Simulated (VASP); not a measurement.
# O (Pm-3m) in VASP: notebook

The runs below take O through single point, with PBE.

Everything below comes from runs of VASP 6.6.1. Logs are shortened: lines on timing, memory, paths and dates and some standing lists are left out, and cuts for length are marked.

## 1. The cell of the first run

It takes space group Pm-3m (No. 221, cubic). Conventional cell: a = 1.984 Å, b = 1.984 Å, c = 1.984 Å, α = 90.00°, β = 90.00°, γ = 90.00°. O (site symmetry m-3m) has 6 O at 1.98 Å within 2.6 Å.

## 2. Single point, PBE (volume scaled by 0.98)

The input, INCAR:

```
  PREC = Accurate
  ENCUT = 520
  EDIFF = 1E-6
  ISMEAR = -1
  SIGMA = 0.03
  LREAL = F
  LASPH = T
  NELM = 60
  ALGO = Normal
  ISIF = 2
  LWAVE = F
  LCHARG = F
  GGA = PE
  NBANDS = 9
```

The input, KPOINTS:

```
regular mesh
0
Gamma
  18 18 18
```

The input, POSCAR:

```
O
1.0
    1.9837356088      0.0000000000      0.0000000000
    0.0000000000      1.9837356088      0.0000000000
    0.0000000000      0.0000000000      1.9837356088
O
1
Direct
    0.0000000000      0.0000000000      0.0000000000
```

Potentials or basis: VASP PAW PBE potentials, release 64 (O).

Launch:

```sh
$ cat potpaw_PBE.64/O/POTCAR > POTCAR
$ mpirun -np 1 vasp_std > vasp.out
```

OUTCAR:

```text
PREC = Accurate
   ENCUT = 520
   EDIFF = 1E-6
   ISMEAR = -1
   LREAL = F
   LASPH = T
   NELM = 60
   ISIF = 2
   GGA = PE

 ion  position               nearest neighbor table
   1  0.000  0.000  0.000-

  LATTYP: Found a simple cubic cell.
 ALAT       =     1.9837356088

  Lattice vectors:

 A1 = (   1.9837356088,   0.0000000000,   0.0000000000)
 A2 = (   0.0000000000,   1.9837356088,   0.0000000000)
 A3 = (   0.0000000000,   0.0000000000,   1.9837356088)

Analysis of symmetry for initial positions (statically):
=====================================================================
 Subroutine PRICEL returns:
 Original cell was already a primitive cell.

 Routine SETGRP: Setting up the symmetry group for a
 simple cubic supercell.

 Subroutine GETGRP returns: Found 48 space group operations
 (whereof 48 operations were pure point group operations)
 out of a pool of 48 trial point group operations.

The static configuration has the point symmetry O_h .

Analysis of symmetry for dynamics (positions and initial velocities):
=====================================================================
 Subroutine PRICEL returns:
 Original cell was already a primitive cell.

 Routine SETGRP: Setting up the symmetry group for a
 simple cubic supercell.

 Subroutine GETGRP returns: Found 48 space group operations
 (whereof 48 operations were pure point group operations)
 out of a pool of 48 trial point group operations.

The dynamic configuration has the point symmetry O_h .

 Subroutine INISYM returns: Found 48 space group operations
 (whereof 48 operations are pure point group operations),
 and found     1 'primitive' translations

----------------------------------------------------------------------------------------

                                     Primitive cell

  volume of cell :       7.8064

  direct lattice vectors                    reciprocal lattice vectors
     1.983735609  0.000000000  0.000000000     0.504099435  0.000000000  0.000000000
     0.000000000  1.983735609  0.000000000     0.000000000  0.504099435  0.000000000
     0.000000000  0.000000000  1.983735609     0.000000000  0.000000000  0.504099435

  length of vectors
     1.983735609  1.983735609  1.983735609     0.504099435  0.504099435  0.504099435

  position of ions in fractional coordinates (direct lattice)
     0.000000000  0.000000000  0.000000000

  ion indices of the primitive-cell ions
   primitive index   ion index
                 1           1

----------------------------------------------------------------------------------------

 KPOINTS: regular mesh

Automatic generation of k-mesh.
 Grid dimensions read from file:
 generate k-points for:   18   18   18

 Generating k-lattice:

  Cartesian coordinates                     Fractional coordinates (reciprocal lattice)
     0.028005524  0.000000000  0.000000000     0.055555556  0.000000000  0.000000000
     0.000000000  0.028005524  0.000000000     0.000000000  0.055555556  0.000000000
     0.000000000  0.000000000  0.028005524     0.000000000  0.000000000  0.055555556

  Length of vectors
     0.028005524  0.028005524  0.028005524

  Shift w.r.t. Gamma in fractional coordinates (k-lattice)
     0.000000000  0.000000000  0.000000000

 Subroutine IBZKPT returns following result:
 ===========================================

 Found    220 irreducible k-points:

 Following reciprocal coordinates:
            Coordinates               Weight
  0.000000  0.000000  0.000000      1.000000
  0.055556  0.000000  0.000000      6.000000
  0.111111  0.000000  0.000000      6.000000
  0.166667  0.000000  0.000000      6.000000
  0.222222  0.000000  0.000000      6.000000
  0.277778  0.000000  0.000000      6.000000
[... 16 lines left out ...]
  0.277778  0.111111  0.000000     24.000000
  0.333333  0.111111  0.000000     24.000000
 [... further k-points ...]
   k-points           NKPTS =    220   k-points in BZ     NKDIM =    220   number of bands    NBANDS=      9
   number of dos      NEDOS =    301   number of ions     NIONS =      1
   total plane-waves  NPLWV =   4096
   dimension x,y,z NGX =    16 NGY =   16 NGZ =   16
   dimension x,y,z NGXF=    32 NGYF=   32 NGZF=   32
   ions per type =               1
   NGX,Y,Z   is equivalent  to a cutoff of  13.41, 13.41, 13.41 a.u.
   NGXF,Y,Z  is equivalent  to a cutoff of  26.82, 26.82, 26.82 a.u.
 SYSTEM =  unknown system
   PREC   = accura    normal or accurate (medium, high low for compatibility)
   ISTART =      0    job   : 0-new  1-cont  2-samecut
   ICHARG =      2    charge: 1-file 2-atom 10-const
   ISPIN  =      1    spin polarized calculation?
   LNONCOLLINEAR =      F non collinear calculations
   LSORBIT =      F    spin-orbit coupling
   LASPH  =      T    aspherical Exc in radial PAW
   ENCUT  =  520.0 eV  38.22 Ry    6.18 a.u.   3.69  3.69  3.69*2*pi/ulx,y,z
   NELM   =     60;   NELMIN=  2; NELMDL= -5     # of ELM steps
   EDIFF  = 0.1E-05   stopping-criterion for ELM
   LREAL  =      F    real-space projection
   EDIFFG = 0.1E-04   stopping-criterion for IOM
   NSW    =      0    number of steps for IOM
   IBRION =     -1    ionic relax: 0-MD 1-quasi-New 2-CG
   NFREE  =      0    steps in history (QN), initial steepest desc. (CG)
   ISIF   =      2    stress and relaxation
   ISYM   =      2    0-nonsym 1-usesym 2-fastsym
   POTIM  = 0.5000    time-step for ionic-motion
   TEBEG  =    0.0;   TEEND  =   0.0 temperature during run
   PSTRESS=    0.0 pullay stress
   NELECT =       6.0000    total number of electrons
   NUPDOWN=      -1.0000    fix difference up-down
   EMIN   =  10.00;   EMAX   =-10.00  energy-range for DOS
   EFERMI =   0.00;   METHOD = LEGACY
   ISMEAR =    -1;   SIGMA  =   0.03  broadening in eV -4-tet -1-fermi 0-gaus
   EFERMI_NEDOS =   21; number of points for ismear=-14 and -15
   IALGO  =     38    algorithm
   IMIX   =      4    mixing-type and parameters
     AMIX     =   0.40;   BMIX     =  1.00
     AMIX_MAG =   1.60;   BMIX_MAG =  1.00
  volume/ion in A,a.u.               =       7.81        52.68
  Fermi-wavevector in a.u.,A,eV,Ry     =   1.499598  2.833829 30.596694  2.248794
  Thomas-Fermi vector in A             =   2.611207
   LORBIT       =      0    0 simple, 1 ext, 2 COOP (PROOUT), +10 PAW based schemes
   GGA     = PE    functional components
   LHFCALC =     F    Hartree Fock is set to
   AEXX    =    0.0000 exact exchange contribution
   IVDW    =     0    specifies the selected vdW correction
   LEPSILON=     F    determine dielectric tensor
   LRPA    =     F    only Hartree local field effects (RPA)
 non-spin polarized calculation
  energy-cutoff  :      520.00
  volume of cell :        7.81
 maximum number of plane-waves:       228
 NGX is ok and might be reduce to    16
   NGX =  7   NGY =  7   NGZ =  7

 number of electron       5.9999997 magnetization

 Free energy of the ion-electron system (eV)
  ---------------------------------------------------
  ext. energy  EPLUGINS =         0.00000000
  ---------------------------------------------------
  free energy    TOTEN  =        -3.11445725 eV

  energy without entropy =       -3.11220966  energy(sigma->0) =       -3.11333346

 E-fermi :   2.8595     XC(G=0): -11.9934

 val. band max:        2.8486262975   @ k =   0.4444   0.3889   0.2222
 cond. band min:       2.8657977957   @ k =   0.3889   0.1667   0.1111
 fundamental gap:      0.0171714981
 Fermi energy:         2.8595471188

 k-point     1 :       0.0000    0.0000    0.0000
  band No.  band energies     occupation
      1     -19.5624      2.00000
      2       3.9226      0.00000
      3       3.9226      0.00000
      4       3.9226      0.00000
      5      18.9996      0.00000
      6      30.0342      0.00000
      7      30.0342      0.00000
      8      47.8235      0.00000
      9      47.8235      0.00000

 k-point     2 :       0.0556    0.0000    0.0000
  band No.  band energies     occupation
      1     -19.4879      2.00000
      2       3.5938      0.00000
      3       3.9510      0.00000
      4       3.9510      0.00000
      5      19.1421      0.00000
      6      30.1409      0.00000
      7      30.2136      0.00000
      8      47.6002      0.00000
      9      47.6067      0.00000

 k-point     3 :       0.1111    0.0000    0.0000
  band No.  band energies     occupation
      1     -19.2677      2.00000
      2       2.6847      1.99413
      3       4.0332      0.00000
      4       4.0332      0.00000
      5      19.5321      0.00000
      6      30.4593      0.00000
      7      30.6556      0.00000
      8      46.9398      0.00000
      9      46.9398      0.00000

 k-point     4 :       0.1667    0.0000    0.0000
  band No.  band energies     occupation
      1     -18.9093      2.00000
      2       1.3765      2.00000
      3       4.1613      0.00000
      4       4.1613      0.00000
      5      20.0945      0.00000
      6      30.9849      0.00000
      7      31.1040      0.00000
      8      45.9498      0.00000
      9      45.9498      0.00000

 k-point     5 :       0.2222    0.0000    0.0000
  band No.  band energies     occupation
      1     -18.4300      2.00000
      2      -0.1382      2.00000
      3       4.3214      0.00000
      4       4.3214      0.00000
      5      20.7710      0.00000
      6      31.2693      0.00000
      7      31.7063      0.00000
      8      44.7667      0.00000
      9      44.7667      0.00000

 k-point     6 :       0.2778    0.0000    0.0000
  band No.  band energies     occupation
      1     -17.8590      2.00000
      2      -1.6944      2.00000
      3       4.4954      0.00000
      4       4.4954      0.00000
      5      21.5287      0.00000
      6      31.0043      0.00000
      7      32.6028      0.00000
      8      43.5594      0.00000
      9      43.5594      0.00000
[... 169 lines left out ...]
 k-point    21 :       0.1667    0.1111    0.0000
  band No.  band energies     occupation
      1     -18.6187      2.00000
      2       1.5389      2.00000
      3       2.9874      0.02783
      4       4.2677      0.00000
      5      20.4738      0.00000
      6      31.2743      0.00000
      7      31.6863      0.00000
      8      43.5818      0.00000
      9      45.7566      0.00000

 k-point    22 :       0.2222    0.1111    0.0000
  band No.  band energies     occupation
      1     -18.1430      2.00000
      2       0.0497      2.00000
      3       3.1898      0.00003
      4       4.4249      0.00000
      5      21.0312      0.00000
      6      31.4820      0.00000
      7      32.2122      0.00000
      8      42.5491      0.00000
      9      44.8352      0.00000

 k-point    23 :       0.2778    0.1111    0.0000
  band No.  band energies     occupation
      1     -17.5762      2.00000
      2      -1.4840      2.00000
      3       3.4129      0.00000
      4       4.5961      0.00000
      5      21.6294      0.00000
      6      31.2097      0.00000
      7      32.9413      0.00000
      8      41.5746      0.00000
      9      43.8031      0.00000

 k-point    24 :       0.3333    0.1111    0.0000
  band No.  band energies     occupation
      1     -16.9664      2.00000
      2      -2.9211      2.00000
      3       3.6296      0.00000
      4       4.7607      0.00000
      5      22.2318      0.00000
      6      30.5935      0.00000
      7      33.8374      0.00000
      8      40.5408      0.00000
      9      42.8251      0.00000

 [... further k-points ...]

------------------------ aborting loop because EDIFF is reached ----------------------------------------

  FORCE on cell =-STRESS in cart. coord.  units (eV):
  Direction    XX          YY          ZZ          XY          YZ          ZX
  --------------------------------------------------------------------------------------
  -------------------------------------------------------------------------------------
  Total        0.1587570      0.1587570      0.1587570     -0.0000000      0.0000000      0.0000000
  in kB       32.5830751     32.5830751     32.5830751     -0.0000000      0.0000000      0.0000000
  external PRESSURE =      32.5830751 kB  Pullay stress =       0.0000000 kB

 VOLUME and BASIS-vectors are now :
 -----------------------------------------------------------------------------
  energy-cutoff  :      520.00
  volume of cell :        7.81
      direct lattice vectors                 reciprocal lattice vectors
     1.983735609  0.000000000  0.000000000     0.504099435  0.000000000  0.000000000
     0.000000000  1.983735609  0.000000000     0.000000000  0.504099435  0.000000000
     0.000000000  0.000000000  1.983735609     0.000000000  0.000000000  0.504099435

 POSITION                                       TOTAL-FORCE (eV/Angst)
 -----------------------------------------------------------------------------------
      0.00000      0.00000      0.00000         0.000000      0.000000      0.000000
 -----------------------------------------------------------------------------------
    total drift:                               -0.000000     -0.000000      0.000000

  FREE ENERGIE OF THE ION-ELECTRON SYSTEM (eV)
  ---------------------------------------------------
  free  energy   TOTEN  =        -3.1144572533 eV

  energy  without entropy=       -3.1122096629  energy(sigma->0) =       -3.11333346
```

Wall time 2.6 s (1 thread of Intel Xeon 6975P-C (Granite Rapids), shared host); peak memory 0.11 GiB.

Results:

```yaml
Free_energy: -3.1145 eV
Pressure: 3.3 GPa
Band_gap_on_the_k_mesh: zero (band 3 reaches 4.93 eV, above the bottom of band 4 at -0.80 eV)
```

Levels at points of the mesh, in eV from the Fermi level:
```csv
k point,band 1,band 2,band 3,band 4,band 5,band 6,band 7,band 8
"(0.00, 0.00, 0.00)",-22.42,1.06,1.06,1.06,16.14,27.17,27.17,44.96
"(0.50, 0.00, 0.00)",-18.92,-8.36,2.07,2.07,21.25,25.68,33.14,38.07
"(0.50, 0.50, 0.00)",-15.86,-5.66,-5.66,2.90,13.52,31.17,31.17,35.07
"(0.50, 0.50, 0.50)",-13.13,-3.66,-3.66,-3.66,20.88,20.88,20.88,25.69
```

## 3. Single point, PBE (volume scaled by 1.02)

The input, INCAR:

```
SYSTEM = O
PREC = Accurate ; ENCUT = 520
EDIFF = 1E-7 ; ISMEAR = -1
SIGMA = 0.03 ; LREAL = .FALSE.
LASPH = .TRUE. ; NELM = 100
ALGO = Normal ; ISIF = 2
LWAVE = .FALSE. ; LCHARG = .TRUE.
GGA = PE ; LELF = .TRUE.
LVHAR = .TRUE. ; NBANDS = 9
```

The input, KPOINTS:

```
Automatic mesh
0
G
  18 18 18
  0 0 0
```

The input, POSCAR:

```
O
1.0
    2.0103661101      0.0000000000      0.0000000000
    0.0000000000      2.0103661101      0.0000000000
    0.0000000000      0.0000000000      2.0103661101
O
1
Direct
    0.0000000000      0.0000000000      0.0000000000
```

Potentials or basis: VASP PAW PBE potentials, release 64 (O).

Launch:

```sh
$ cat potpaw_PBE.64/O/POTCAR > POTCAR
$ mpirun -np 1 vasp_std > vasp.out
```

OUTCAR:

```text
SYSTEM = O
   PREC = Accurate
   ENCUT = 520
   EDIFF = 1E-7
   ISMEAR = -1
   LREAL = .FALSE.
   LASPH = .TRUE.
   NELM = 100
   ISIF = 2
   GGA = PE

 ion  position               nearest neighbor table
   1  0.000  0.000  0.000-

  LATTYP: Found a simple cubic cell.
 ALAT       =     2.0103661101

  Lattice vectors:

 A1 = (   2.0103661101,   0.0000000000,   0.0000000000)
 A2 = (   0.0000000000,   2.0103661101,   0.0000000000)
[... 465 lines left out ...]
      7      32.8837      0.00000
      8      39.4090      0.00000
      9      41.6495      0.00000

 [... further k-points ...]

------------------------ aborting loop because EDIFF is reached ----------------------------------------

  FORCE on cell =-STRESS in cart. coord.  units (eV):
  Direction    XX          YY          ZZ          XY          YZ          ZX
  --------------------------------------------------------------------------------------
  -------------------------------------------------------------------------------------
  Total       -0.1849969     -0.1849969     -0.1849969     -0.0000000     -0.0000000      0.0000000
  in kB      -36.4795615    -36.4795615    -36.4795615     -0.0000000     -0.0000000      0.0000000
  external PRESSURE =     -36.4795615 kB  Pullay stress =       0.0000000 kB

 VOLUME and BASIS-vectors are now :
 -----------------------------------------------------------------------------
  energy-cutoff  :      520.00
  volume of cell :        8.13
      direct lattice vectors                 reciprocal lattice vectors
     2.010366110  0.000000000  0.000000000     0.497421835  0.000000000  0.000000000
     0.000000000  2.010366110  0.000000000     0.000000000  0.497421835  0.000000000
     0.000000000  0.000000000  2.010366110     0.000000000  0.000000000  0.497421835

 POSITION                                       TOTAL-FORCE (eV/Angst)
 -----------------------------------------------------------------------------------
      0.00000      0.00000      0.00000         0.000000      0.000000      0.000000
 -----------------------------------------------------------------------------------
    total drift:                               -0.000000      0.000000      0.000000

  FREE ENERGIE OF THE ION-ELECTRON SYSTEM (eV)
  ---------------------------------------------------
  free  energy   TOTEN  =        -3.1148098268 eV

  energy  without entropy=       -3.1124787057  energy(sigma->0) =       -3.11364427
```

Run time: 3.1 s. Hardware: 1 thread of Intel Xeon 6975P-C (Granite Rapids), shared host; peak memory 0.11 GiB.

What came out:

* Free energy: -3.1148 eV
* Pressure: -3.6 GPa
* Band gap on the k mesh: zero (band 3 reaches 4.28 eV, above the bottom of band 4 at -1.16 eV)

Levels at points of the mesh, in eV from the Fermi level:
```tsv
k point	band 1	band 2	band 3	band 4	band 5	band 6	band 7
(0.00, 0.00, 0.00)	-21.94	1.03	1.03	1.03	15.68	26.92	26.92
(0.50, 0.00, 0.00)	-18.67	-7.91	1.97	1.97	20.85	25.02	32.72
(0.50, 0.50, 0.00)	-15.82	-5.36	-5.36	2.75	13.63	30.51	30.51
(0.50, 0.50, 0.50)	-13.28	-3.47	-3.47	-3.47	20.79	20.79	20.79
```

(Part 1 of 2 ends here.)
